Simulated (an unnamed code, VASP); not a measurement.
## Two plane-wave programs on RuBrCl4

```xyz
6
Lattice="5.9972 0.0000 0.0000 0.0000 5.9972 0.0000 0.0000 0.0000 5.9972" Properties=species:S:1:pos:R:3 pbc="T T T"
Ru    0.0000    0.0000    0.0000
Br    2.9986    2.9986    2.9986
Cl    1.2613    1.2613    1.2613
Cl    1.2613    4.7359    4.7359
Cl    4.7359    4.7359    1.2613
Cl    4.7359    1.2613    4.7359
```

Change from the starting cell: species swapped into the H4BrN type (P-43m, No. 215).

Alike in both runs: functional PBE; k mesh 6 × 6 × 6; occupations gaussian, width 0.1 eV; no spin polarisation.

The unnamed code relaxed the structure, and its values are those at the end. VASP's run is a single point on that final structure, the one shown.

|  | VASP | unnamed code |
| --- | --- | --- |
| version | VASP 6.6.1 | unnamed code |
| potentials or method | VASP PAW PBE potentials, release 64 (Ru_pv, Br, Cl) | scalar-relativistic, plane waves, PAW |
| plane-wave cutoff (eV) | 520 | 420 |
| valence electrons in the cell | 49 | 51 |

|  | VASP | unnamed code | unnamed code less VASP |
| --- | --- | --- | --- |
| gap on the k mesh at the Fermi level (eV) | none | none | - |
| pressure (GPa) | -0.1 | 0.0 | +0.09 |
| rms of the force components (eV/Å) | 0.015 | 0.001 | -0.0145 |

A gap of «none» marks a metal or a gap that the smearing closes. With one functional, cell and mesh, what is left measures potentials, basis and numerics. VASP's potentials hold 49 valence electrons a cell and the unnamed code's 51, so a difference there can come from the potentials and not from the codes.

Run times:

- unnamed code: 69 s of wall time on 1 thread of an Intel Xeon at 2.7 GHz, started by `dft run input.yaml --threads 1 --pin off --max-ram 2560MiB --backend cpu --events-out ev --progress --plain --runs-dir out`.

Each run was timed once on a host shared with other jobs, which can slow it. The unnamed code's time covers its whole relaxation, of 4 steps. The unnamed code was a development build. These times show the scale of the cost.
